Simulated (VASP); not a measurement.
# CdGeAs2 (I-42d) in VASP: notebook

The runs below take CdGeAs2 through relaxation of the atoms, relaxation of cell and atoms, with PBEsol.

Program: VASP 6.6.1. These are calculated values, not measurements. Logs are shortened: lines on timing, memory, paths and dates and some standing lists are left out, and cuts for length are marked.

### Step 1. The cell of the first run

It takes space group I-42d (No. 122, tetragonal). The conventional cell has a = 5.978 Å, b = 5.978 Å, c = 10.875 Å, α = 90.00°, β = 90.00°, γ = 90.00°. Within 3.5 Å of Cd (site symmetry -4) lie 4 As at 2.62 Å. Within 3.2 Å of As (site symmetry 2) lie 2 Ge at 2.41 Å and 2 Cd at 2.62 Å. Ge (site symmetry -4) has 4 As at 2.41 Å within 3.2 Å.

### Step 2. Relaxation of the atoms, PBEsol

File INCAR:

```
SYSTEM = CdGeAs2
PREC     = Accurate       ! precision mode
ENCUT    = 520            ! plane-wave cutoff, eV
EDIFF    = 1E-6           ! SCF threshold, eV
ISMEAR   = -1             ! smearing method
SIGMA    = 0.05           ! smearing width, eV
LREAL    = .FALSE.        ! projectors in reciprocal space
LASPH    = .TRUE.         ! aspherical terms in the spheres
NELM     = 60             ! most SCF steps
ALGO     = Normal         ! electronic algorithm
ISIF     = 2              ! what is computed and relaxed
LWAVE    = .FALSE.        ! write WAVECAR
LCHARG   = .FALSE.        ! write CHGCAR
GGA      = PS             ! functional
IBRION   = 2              ! ionic algorithm
NSW      = 60             ! ionic steps
EDIFFG   = -0.01          ! ionic threshold
KPAR     = 4
```

File KPOINTS:

```
regular mesh
0
G
  5 5 5
  0 0 0
```

File POSCAR:

```
CdGeAs2
1.0
   -2.9888745628      2.9888745628      5.4377248129
    2.9888745628     -2.9888745628      5.4377248129
    2.9888745628      2.9888745628     -5.4377248129
Cd As Ge
2 4 2
Direct
    0.5000000000      0.5000000000      0.0000000000
    0.2500000000      0.7500000000      0.5000000000
    0.0962175700      0.1250000000      0.4712175700
    0.3750000000      0.9037824300      0.0287824300
    0.6537824300      0.6250000000      0.5287824300
    0.8750000000      0.3462175700      0.9712175700
    0.7500000000      0.2500000000      0.5000000000
    0.0000000000      0.0000000000      0.0000000000
```

Potentials or basis: VASP PAW PBE potentials, release 64 (Cd, As, Ge_d).

The run is started by

```bash
cat potpaw_PBE.64/Cd/POTCAR potpaw_PBE.64/As/POTCAR potpaw_PBE.64/Ge_d/POTCAR > POTCAR
mpirun -np 4 vasp_std > vasp.out
```

OUTCAR:

```text
SYSTEM = CdGeAs2
   PREC = Accurate
   ENCUT = 520
   EDIFF = 1E-6
   ISMEAR = -1
   LREAL = .FALSE.
   LASPH = .TRUE.
   NELM = 60
   ISIF = 2
   GGA = PS
   IBRION = 2
   NSW = 60
   EDIFFG = -0.01

 ion  position               nearest neighbor table
   1  0.500  0.500  0.000-   5 2.62   6 2.62   3 2.62   4 2.62
   2  0.250  0.750  0.500-   4 2.62   3 2.62   6 2.62   5 2.62
   3  0.096  0.125  0.471-   7 2.41   8 2.41   1 2.62   2 2.62
   4  0.375  0.904  0.029-   7 2.41   8 2.41   2 2.62   1 2.62
   5  0.654  0.625  0.529-   7 2.41   8 2.41   1 2.62   2 2.62
   6  0.875  0.346  0.971-   7 2.41   8 2.41   2 2.62   1 2.62
   7  0.750  0.250  0.500-   3 2.41   4 2.41   5 2.41   6 2.41
   8  0.000  0.000  0.000-   3 2.41   4 2.41   5 2.41   6 2.41

  LATTYP: Found a body centered tetragonal cell.
 ALAT       =     5.9777491256
 C/A-ratio  =     1.8193218546

  Lattice vectors:

 A1 = (  -2.9888745628,   2.9888745628,   5.4377248129)
 A2 = (   2.9888745628,  -2.9888745628,   5.4377248129)
 A3 = (   2.9888745628,   2.9888745628,  -5.4377248129)

Analysis of symmetry for initial positions (statically):
=====================================================================
 Subroutine PRICEL returns:
 Original cell was already a primitive cell.

 Routine SETGRP: Setting up the symmetry group for a
 body centered tetragonal supercell.

 Subroutine GETGRP returns: Found  8 space group operations
 (whereof  4 operations were pure point group operations)
 out of a pool of 16 trial point group operations.

The static configuration has the point symmetry S_4 .
 The point group associated with its full space group is D_2d.

Analysis of symmetry for dynamics (positions and initial velocities):
=====================================================================
 Subroutine PRICEL returns:
 Original cell was already a primitive cell.

 Routine SETGRP: Setting up the symmetry group for a
 body centered tetragonal supercell.

 Subroutine GETGRP returns: Found  8 space group operations
 (whereof  4 operations were pure point group operations)
 out of a pool of 16 trial point group operations.

The dynamic configuration has the point symmetry S_4 .
 The point group associated with its full space group is D_2d.

 Subroutine INISYM returns: Found  8 space group operations
 (whereof  4 operations are pure point group operations),
 and found     1 'primitive' translations

----------------------------------------------------------------------------------------

                                     Primitive cell

  volume of cell :     194.3089

  direct lattice vectors                    reciprocal lattice vectors
    -2.988874563  2.988874563  5.437724813     0.000000000  0.167287047  0.091950221
     2.988874563 -2.988874563  5.437724813     0.167287047  0.000000000  0.091950221
     2.988874563  2.988874563 -5.437724813     0.167287047  0.167287047  0.000000000

  length of vectors
     6.887350248  6.887350248  6.887350248     0.190892114  0.190892114  0.236579611

  position of ions in fractional coordinates (direct lattice)
     0.500000000  0.500000000  0.000000000
     0.250000000  0.750000000  0.500000000
     0.096217570  0.125000000  0.471217570
     0.375000000  0.903782430  0.028782430
     0.653782430  0.625000000  0.528782430
     0.875000000  0.346217570  0.971217570
     0.750000000  0.250000000  0.500000000
     0.000000000  0.000000000  0.000000000

  ion indices of the primitive-cell ions
   primitive index   ion index
                 1           1
                 2           2
                 3           3
                 4           4
                 5           5
                 6           6
                 7           7
                 8           8

----------------------------------------------------------------------------------------

 KPOINTS: regular mesh

Automatic generation of k-mesh.
 Grid dimensions read from file:
 generate k-points for:    5    5    5

 Generating k-lattice:

  Cartesian coordinates                     Fractional coordinates (reciprocal lattice)
     0.000000000  0.033457409  0.018390044     0.200000000 -0.000000000  0.000000000
     0.033457409  0.000000000  0.018390044    -0.000000000  0.200000000  0.000000000
     0.033457409  0.033457409  0.000000000     0.000000000  0.000000000  0.200000000

  Length of vectors
     0.038178423  0.038178423  0.047315922

  Shift w.r.t. Gamma in fractional coordinates (k-lattice)
     0.000000000  0.000000000  0.000000000

 Subroutine IBZKPT returns following result:
 ===========================================

 Found     18 irreducible k-points:

 Following reciprocal coordinates:
            Coordinates               Weight
  0.000000  0.000000  0.000000      1.000000
  0.200000 -0.000000  0.000000      8.000000
  0.400000 -0.000000  0.000000      8.000000
  0.200000  0.200000  0.000000      8.000000
  0.400000  0.200000  0.000000     16.000000
 -0.400000  0.200000  0.000000     16.000000
[... 10 lines left out ...]
 -0.400000  0.400000  0.400000      4.000000
 -0.400000 -0.400000  0.400000      2.000000
   k-points           NKPTS =     18   k-points in BZ     NKDIM =     18   number of bands    NBANDS=     43
   number of dos      NEDOS =    301   number of ions     NIONS =      8
   total plane-waves  NPLWV = 157464
   dimension x,y,z NGX =    54 NGY =   54 NGZ =   54
   dimension x,y,z NGXF=   108 NGYF=  108 NGZF=  108
   ions per type =               2   4   2
   NGX,Y,Z   is equivalent  to a cutoff of  13.03, 13.03, 13.03 a.u.
   NGXF,Y,Z  is equivalent  to a cutoff of  26.07, 26.07, 26.07 a.u.
 SYSTEM =  CdGeAs2
   PREC   = accura    normal or accurate (medium, high low for compatibility)
   ISTART =      0    job   : 0-new  1-cont  2-samecut
   ICHARG =      2    charge: 1-file 2-atom 10-const
   ISPIN  =      1    spin polarized calculation?
   LNONCOLLINEAR =      F non collinear calculations
   LSORBIT =      F    spin-orbit coupling
   LASPH  =      T    aspherical Exc in radial PAW
   ENCUT  =  520.0 eV  38.22 Ry    6.18 a.u.  12.81 12.81 12.81*2*pi/ulx,y,z
   NELM   =     60;   NELMIN=  2; NELMDL= -5     # of ELM steps
   EDIFF  = 0.1E-05   stopping-criterion for ELM
   LREAL  =      F    real-space projection
   EDIFFG = -.1E-01   stopping-criterion for IOM
   NSW    =     60    number of steps for IOM
   IBRION =      2    ionic relax: 0-MD 1-quasi-New 2-CG
   NFREE  =      1    steps in history (QN), initial steepest desc. (CG)
   ISIF   =      2    stress and relaxation
   ISYM   =      2    0-nonsym 1-usesym 2-fastsym
   POTIM  = 0.5000    time-step for ionic-motion
   TEBEG  =    0.0;   TEEND  =   0.0 temperature during run
   PSTRESS=    0.0 pullay stress
   NELECT =      72.0000    total number of electrons
   NUPDOWN=      -1.0000    fix difference up-down
   EMIN   =  10.00;   EMAX   =-10.00  energy-range for DOS
   EFERMI =   0.00;   METHOD = LEGACY
   ISMEAR =    -1;   SIGMA  =   0.05  broadening in eV -4-tet -1-fermi 0-gaus
   EFERMI_NEDOS =   21; number of points for ismear=-14 and -15
   IALGO  =     38    algorithm
   IMIX   =      4    mixing-type and parameters
     AMIX     =   0.40;   BMIX     =  1.00
     AMIX_MAG =   1.60;   BMIX_MAG =  1.00
  volume/ion in A,a.u.               =      24.29       163.91
  Fermi-wavevector in a.u.,A,eV,Ry     =   1.175858  2.222049 18.811980  1.382642
  Thomas-Fermi vector in A             =   2.312231
   LORBIT       =      0    0 simple, 1 ext, 2 COOP (PROOUT), +10 PAW based schemes
   GGA     = PS    functional components
   LHFCALC =     F    Hartree Fock is set to
   AEXX    =    0.0000 exact exchange contribution
   IVDW    =     0    specifies the selected vdW correction
   LEPSILON=     F    determine dielectric tensor
   LRPA    =     F    only Hartree local field effects (RPA)
 conjugate gradient relaxation of ions
 non-spin polarized calculation
  energy-cutoff  :      520.00
  volume of cell :      194.31
 maximum number of plane-waves:      5254
 NGX is ok and might be reduce to    54

--------------------------------------- Ionic step        1  -------------------------------------------

 number of electron      72.0000010 magnetization

 Free energy of the ion-electron system (eV)
  ---------------------------------------------------
  ext. energy  EPLUGINS =         0.00000000
  ---------------------------------------------------
  free energy    TOTEN  =       -33.05973202 eV

  energy without entropy =      -33.05873580  energy(sigma->0) =      -33.05923391

------------------------ aborting loop because EDIFF is reached ----------------------------------------

  FORCE on cell =-STRESS in cart. coord.  units (eV):
  Direction    XX          YY          ZZ          XY          YZ          ZX
  --------------------------------------------------------------------------------------
  -------------------------------------------------------------------------------------
  Total        1.9713150      1.9713150      3.3621530      0.0000000      0.0000000      0.0000000
  in kB       16.2545146     16.2545146     27.7226955      0.0000000      0.0000000      0.0000000
  external PRESSURE =      20.0772415 kB  Pullay stress =       0.0000000 kB

 VOLUME and BASIS-vectors are now :
 -----------------------------------------------------------------------------
  energy-cutoff  :      520.00
  volume of cell :      194.31
      direct lattice vectors                 reciprocal lattice vectors
    -2.988874563  2.988874563  5.437724813     0.000000000  0.167287047  0.091950221
     2.988874563 -2.988874563  5.437724813     0.167287047  0.000000000  0.091950221
     2.988874563  2.988874563 -5.437724813     0.167287047  0.167287047  0.000000000
[... 43 lines left out ...]
 POSITION                                       TOTAL-FORCE (eV/Angst)
 -----------------------------------------------------------------------------------
      2.98887      2.98887      0.00000        -0.000000     -0.000000      0.000000
      2.98887     -0.00000      2.71886        -0.000000     -0.000000     -0.000000
      1.49444      1.33042     -1.35943        -0.000000      0.083519      0.000000
      1.65845     -1.49444      6.79716        -0.083519     -0.000000     -0.000000
      1.49444      1.65845      4.07829        -0.000000     -0.083519     -0.000000
      1.33042      4.48331      1.35943         0.083519     -0.000000      0.000000
     -0.00000      2.98887      2.71886        -0.000000     -0.000000      0.000000
      2.98887      2.98887      5.43772        -0.000000     -0.000000     -0.000000
 -----------------------------------------------------------------------------------
    total drift:                               -0.000002     -0.000002     -0.000000

  FREE ENERGIE OF THE ION-ELECTRON SYSTEM (eV)
  ---------------------------------------------------
  free  energy   TOTEN  =       -33.0637549447 eV

  energy  without entropy=      -33.0627950899  energy(sigma->0) =      -33.06327502

--------------------------------------- Ionic step        3  -------------------------------------------

 number of electron      72.0000010 magnetization

 Free energy of the ion-electron system (eV)
  ---------------------------------------------------
  ext. energy  EPLUGINS =         0.00000000
  ---------------------------------------------------
  free energy    TOTEN  =       -33.06510804 eV

  energy without entropy =      -33.06418303  energy(sigma->0) =      -33.06464554

 E-fermi :   3.2911     XC(G=0):  -9.6950

 val. band max:        3.1312779109   @ k =   0.0000   0.0000   0.0000
 cond. band min:       3.3809870732   @ k =   0.0000   0.0000   0.0000
 fundamental gap:      0.2497091624
 Fermi energy:         3.2910955069

 k-point     1 :       0.0000    0.0000    0.0000
  band No.  band energies     occupation
      1     -21.6720      2.00000
      2     -21.6720      2.00000
      3     -21.6693      2.00000
      4     -21.6641      2.00000
      5     -21.6638      2.00000
      6     -21.6638      2.00000
[... 839 lines left out ...]
 POSITION                                       TOTAL-FORCE (eV/Angst)
 -----------------------------------------------------------------------------------
      0.00000      0.00000      5.43772        -0.000000      0.000000      0.000000
      2.98887     -0.00000      2.71886        -0.000000      0.000000      0.000000
      1.49444      1.33850     -1.35943        -0.000000     -0.000026      0.000000
      1.65037     -1.49444      6.79716         0.000026      0.000000     -0.000000
      1.49444      1.65037      4.07829        -0.000000      0.000026     -0.000000
      1.33850      4.48331      1.35943        -0.000026      0.000000      0.000000
     -0.00000      2.98887      2.71886        -0.000000      0.000000      0.000000
      0.00000      0.00000      0.00000        -0.000000      0.000000     -0.000000
 -----------------------------------------------------------------------------------
    total drift:                               -0.000002     -0.000002      0.000000

  FREE ENERGIE OF THE ION-ELECTRON SYSTEM (eV)
  ---------------------------------------------------
  free  energy   TOTEN  =       -33.0651080434 eV

  energy  without entropy=      -33.0641830320  energy(sigma->0) =      -33.06464554

 reached required accuracy - stopping structural energy minimisation
```

Wall time 82 s (4 MPI ranks of Intel Xeon 6975P-C (Granite Rapids), shared host); peak memory 0.51 GiB.

Results:

```
Free energy               : -33.0651 eV
Energy gained by relaxing : 0.7 meV/atom
Ionic steps               : 3
Pressure after relaxing   : 1.9 GPa
Band gap on the k mesh    : 0.25 eV
```

Step by step:
| step | energy change (eV) | largest force (eV/Å) | pressure (GPa) |
| --- | --- | --- | --- |
| 1 | 0.0000 | 0.1666 | 2.01 |
| 2 | -0.0040 | 0.0835 | 1.97 |
| 3 | -0.0054 | 0.0000 | 1.94 |

Final structure:
```xyz
8
Lattice="-2.9889 2.9889 5.4377 2.9889 -2.9889 5.4377 2.9889 2.9889 -5.4377" Properties=species:S:1:pos:R:3 pbc="T T T"
Cd    0.0000    0.0000    5.4377
Cd    2.9889    0.0000    2.7189
As    1.4944    1.3385   -1.3594
As    1.6504   -1.4944    6.7972
As    1.4944    1.6504    4.0783
As    1.3385    4.4833    1.3594
Ge    0.0000    2.9889    2.7189
Ge    0.0000    0.0000    0.0000
```

Caveat: semilocal functionals underestimate gaps, and a narrow one can read as zero; the PAW data sets were made with another functional, which shifts forces and pressure a little.

### Step 3. Relaxation of cell and atoms, PBEsol, target pressure 5 GPa, at which the enthalpy is minimised

This run uses another cell than the first one, of 25.30 Å³/atom.

File INCAR:

```
PREC = Accurate
ENCUT = 600
EDIFF = 1E-6
ISMEAR = -1
SIGMA = 0.05
LREAL = False
LASPH = True
NELM = 80
ALGO = Normal
ISIF = 3
LWAVE = False
LCHARG = False
GGA = PS
IBRION = 2
NSW = 60
EDIFFG = -0.01
PSTRESS = 50.0
```

File KPOINTS:

```
regular mesh
0
Gamma
  6 6 6
```

Changes to POSCAR since step 2:

```diff
@@ -2,5 +2,5 @@
 1.0
-   -2.9888745628      2.9888745628      5.4377248129
-    2.9888745628     -2.9888745628      5.4377248129
-    2.9888745628      2.9888745628     -5.4377248129
+   -2.9888745628      2.9888745628      5.6642966801
+    2.9888745628     -2.9888745628      5.6642966801
+    2.9888745628      2.9888745628     -5.6642966801
 Cd As Ge
```

Potentials or basis: VASP PAW PBE potentials, release 64 (Cd, As, Ge_d).

The run is started by

```bash
cat potpaw_PBE.64/Cd/POTCAR potpaw_PBE.64/As/POTCAR potpaw_PBE.64/Ge_d/POTCAR > POTCAR
mpirun -np 1 vasp_std > vasp.out
```

Run time: 44 min. Hardware: 1 thread of Oxide Virtual Turin-like, shared host; peak memory 0.63 GiB.

It converged, with:

* Free energy: -32.9325 eV
* Relaxed volume: 23.36 Å³/atom
* Relaxed cell: a = 6.878 Å, b = 6.878 Å, c = 6.878 Å, α = 129.89°, β = 129.89°, γ = 73.58°
* Space group after relaxing (to 0.1 Å): I-42d (No. 122)
* Energy change on relaxing (the run minimises the enthalpy): +23.6 meV/atom
* Ionic steps: 8
* Pressure after relaxing: 5.0 GPa
* Band gap on the k mesh: 0.05 eV

Step by step:
```csv
step,energy change (eV),largest force (eV/Å),pressure (GPa),volume (Å³)
1,0.0000,0.1697,-0.52,202.41
2,0.5988,0.2190,9.63,177.92
3,0.1937,0.2046,5.02,186.98
4,0.2032,0.2052,5.15,186.68
5,0.1990,0.0962,5.14,186.63
6,0.1988,0.0005,5.14,186.59
7,0.1801,0.0009,4.86,187.18
8,0.1889,0.0000,5.00,186.90
```

Final structure:
```
Cd As Ge
1.0
    -2.91256    2.91256    5.50802
     2.91256   -2.91256    5.50802
     2.91256    2.91256   -5.50802
Cd As Ge
2 4 2
Direct
  0.50000 0.50000 0.00000
  0.25000 0.75000 0.50000
  0.10008 0.12500 0.47508
  0.37500 0.89992 0.02492
  0.64992 0.62500 0.52492
  0.87500 0.35008 0.97508
  0.75000 0.25000 0.50000
  0.00000 0.00000 0.00000
```

Levels at points of the mesh, in eV from the valence-band top:
| k point | band 33 | band 34 | band 35 | band 36 | band 37 | band 38 | band 39 | band 40 |
| --- | --- | --- | --- | --- | --- | --- | --- | --- |
| (0.00, 0.00, 0.00) | -2.56 | -0.25 | -0.25 | 0.00 | 0.05 | 0.97 | 1.50 | 2.82 |
| (0.50, 0.00, 0.00) | -2.42 | -1.84 | -1.53 | -0.92 | 1.89 | 1.99 | 2.54 | 3.37 |
| (0.50, 0.50, 0.00) | -1.33 | -1.33 | -0.77 | -0.77 | 0.65 | 0.65 | 2.44 | 2.44 |
| (0.50, 0.50, 0.50) | -2.15 | -2.15 | -1.29 | -1.29 | 1.17 | 1.17 | 1.34 | 1.34 |

Caveat: the cell is relaxed towards a set pressure, so the run minimises the enthalpy, not the energy; semilocal functionals underestimate gaps, and a narrow one can read as zero; the PAW data sets were made with another functional, which shifts forces and pressure a little.
